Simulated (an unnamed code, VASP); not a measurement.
**ZrS2: VASP beside the unnamed code**

INCAR

```
ALGO = Normal
EDIFF = 1E-6
ENCUT = 500
GGA = PE
GGA_COMPAT = F
ISIF = 2
ISMEAR = 0
IVDW = 12
LASPH = T
LCHARG = F
LREAL = F
LWAVE = F
NBANDS = 60
NELM = 120
PREC = Accurate
SIGMA = 0.05
```

KPOINTS

```
k-points
0
Gamma
  7 5 2
```

File POSCAR:

```
ZrS2
1.0
    1.8177468622     -3.1484299206      0.0000000000
    0.0000000000      0.0000000000     -5.7220639572
   10.9064811732      6.2968598413     -2.1457739840
Zr S
4 8
Direct
    0.5000000000     -0.0468750000      0.1250000000
    0.0000000000     -0.1406250000      0.3750000000
    0.5000000000     -0.2343750000      0.6250000000
    0.0000000000     -0.3281250000      0.8750000000
    0.5000000000      0.3854063549      0.9583333333
    0.0000000000      0.6666563549      0.2083333333
    0.5000000000      0.5729063549      0.4583333333
    0.0000000000      0.4791563549      0.7083333333
    1.0000000000      0.2395936451      0.0416666667
    0.5000000000      0.1458436451      0.2916666667
    0.0000000000      0.0520936451      0.5416666667
    0.5000000000     -0.0416563549      0.7916666667
```

Input for the unnamed code:

```yaml
crystal:
  lattice:
    - [1.8177468622, -3.1484299206, 0.0]
    - [0.0, 0.0, -5.7220639572]
    - [10.9064811732, 6.2968598413, -2.145773984]
  atoms:
    - { symbol: Zr, position: [0.5, -0.046875, 0.125] }
    - { symbol: Zr, position: [0.0, -0.140625, 0.375] }
    - { symbol: Zr, position: [0.5, -0.234375, 0.625] }
    - { symbol: Zr, position: [0.0, -0.328125, 0.875] }
    - { symbol: S, position: [0.5, 0.3854063549, 0.9583333333] }
    - { symbol: S, position: [0.0, 0.6666563549, 0.2083333333] }
    - { symbol: S, position: [0.5, 0.5729063549, 0.4583333333] }
    - { symbol: S, position: [0.0, 0.4791563549, 0.7083333333] }
    - { symbol: S, position: [1.0, 0.2395936451, 0.0416666667] }
    - { symbol: S, position: [0.5, 0.1458436451, 0.2916666667] }
    - { symbol: S, position: [0.0, 0.0520936451, 0.5416666667] }
    - { symbol: S, position: [0.5, -0.0416563549, 0.7916666667] }
basis:
  ecutwfc: 420
kpoints:
  mp_grid: { grid: [7, 5, 2] }
hamiltonian:
  xc: pbe
  dispersion: d3bj
scf:
  occupations: { method: gaussian, width: 0.05 }
output:
  forces: true
  stress: true
  eigenvalues: true
```

Alike in both runs: task single point; functional PBE; dispersion D3(BJ); k mesh 7 × 5 × 2; occupations gaussian, width 0.05 eV; no spin polarisation.

|  | VASP | unnamed code |
| --- | --- | --- |
| version | VASP 6.6.1 | unnamed code |
| potentials or method | VASP PAW PBE potentials, release 64 (Zr_sv, S), cutoff 500 eV | scalar-relativistic, plane waves, PAW |
| valence electrons in the cell | 96 | 96 |

The unnamed code gave:

- gap on the k mesh at the Fermi level (eV): none
- pressure (GPa): 1.1
- traceless stress, the component that is largest in VASP (GPa): -3.73
- rms of the force components (eV/Å): 0.725

Q: Estimate VASP's values.

A: gap on the k mesh at the Fermi level (eV): none; pressure (GPa): 1.0; traceless stress, the component that is largest in VASP (GPa): -3.74; rms of the force components (eV/Å): 0.720.

Atom by atom the forces differ by 0.009 eV/Å (rms over components). A gap of «none» marks a metal or a gap that the smearing closes.

How long it took:

- unnamed code: 12 s of wall time on 2 threads of an Arm Neoverse V2, started by `dft run input.yaml --threads 2 --pin off --max-ram 4096MiB --backend cpu --events-out ev --progress --plain --runs-dir out`.

Each time is that of a single run on a shared host, so it is rough. A run may also have computed things that aren't shown. The unnamed code was a development build. These times show the scale of the cost.
